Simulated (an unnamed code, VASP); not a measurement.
One calculation of Si2C3, two programs

The input INCAR:

```
SYSTEM = Si2C3
ALGO = Normal
EDIFF = 1E-6
EDIFFG = -0.01
ENCUT = 600
GGA = PE
IBRION = 2
ISIF = 3
ISMEAR = 0
LASPH = .True.
LCHARG = .False.
LREAL = .False.
LWAVE = .False.
NELM = 80
NSW = 100
PREC = Accurate
SIGMA = 0.1
```

The input KPOINTS:

```
k-points
0
Gamma
  8 8 12
  0 0 0
```

Contents of POSCAR:

```
Si2C3
1.0
    5.5873063297      0.0000000000      0.0000000000
    0.0000000000      5.5873063297      0.0000000000
    0.0000000000      0.0000000000      2.9098008960
Si C
4 6
Direct
    0.1649041807      0.6649041807      0.0000000000
    0.3350958193      0.1649041807      0.0000000000
    0.6649041807      0.8350958193      0.0000000000
    0.8350958193      0.3350958193      0.0000000000
    0.1789722944      0.3210277056      0.5000000000
    0.3210277056      0.8210277056      0.5000000000
    0.8210277056      0.6789722944      0.5000000000
    0.6789722944      0.1789722944      0.5000000000
    0.0000000000      0.0000000000      0.0000000000
    0.5000000000      0.5000000000      0.0000000000
```

Input for the unnamed code:

```yaml
crystal:
  lattice:
    - [5.5873063297, 0.0, 0.0]
    - [0.0, 5.5873063297, 0.0]
    - [0.0, 0.0, 2.909800896]
  atoms:
    - { symbol: Si, position: [0.1649041807, 0.6649041807, 0.0] }
    - { symbol: Si, position: [0.3350958193, 0.1649041807, 0.0] }
    - { symbol: Si, position: [0.6649041807, 0.8350958193, 0.0] }
    - { symbol: Si, position: [0.8350958193, 0.3350958193, 0.0] }
    - { symbol: C, position: [0.1789722944, 0.3210277056, 0.5] }
    - { symbol: C, position: [0.3210277056, 0.8210277056, 0.5] }
    - { symbol: C, position: [0.8210277056, 0.6789722944, 0.5] }
    - { symbol: C, position: [0.6789722944, 0.1789722944, 0.5] }
    - { symbol: C, position: [0.0, 0.0, 0.0] }
    - { symbol: C, position: [0.5, 0.5, 0.0] }
basis:
  ecutwfc: 420
kpoints:
  mp_grid: { grid: [8, 8, 12] }
hamiltonian:
  xc: pbe
scf:
  occupations: { method: gaussian, width: 0.1 }
output:
  forces: true
  stress: true
  eigenvalues: true
  write_density: true
  write_potential: true
  elf: true
  volumetric_format: npy
relax:
  adjacent_minimum: "off"
  f_tol: 0.01
  max_steps: 80
  cell: { stress_tol: 0.05 }
```

Change from the starting cell: species swapped into the La3Si2 type (P4/mbm, No. 127).

Alike in both runs: task relaxation of cell and atoms; functional PBE; k mesh 8 × 8 × 12; occupations gaussian, width 0.1 eV; no spin polarisation.

|  | VASP | unnamed code |
| --- | --- | --- |
| version | VASP 6.6.1 | unnamed code |
| potentials or method | VASP PAW PBE potentials, release 64 (Si, C) | scalar-relativistic, plane waves, PAW |
| plane-wave cutoff (eV) | 600 | 420 |
| valence electrons in the cell | 40 | 40 |

The unnamed code gave:

* gap on the k mesh at the Fermi level, each at its own relaxed structure (eV): none
* relaxed volume (Å³/atom): 9.10
* relaxed length of the cell vector where the two differ most in proportion (Å): 2.921

What did VASP give for the same quantities?

gap on the k mesh at the Fermi level, each at its own relaxed structure (eV): none; relaxed volume (Å³/atom): 9.11; relaxed length of the cell vector where the two differ most in proportion (Å): 2.926.

A gap of «none» marks a metal or a gap that the smearing closes.

Run times:

|  | unnamed code | VASP |
| --- | --- | --- |
| wall time | 197 s | not given |
| run on | 1 thread | 1 core |
| processor | AMD EPYC (Zen 3) | Intel Xeon 6975P-C (Granite Rapids) |
| launch command | `dft run input.yaml --threads 1 --pin off --max-ram 2560MiB --backend cpu --events-out ev --progress --plain --runs-dir out` | `mpirun -np 1 vasp_std > vasp.out` |

Each time is that of a single run on a host shared with other jobs, which can slow it. The unnamed code's time covers its whole relaxation, of 6 steps. The unnamed code was a development build.
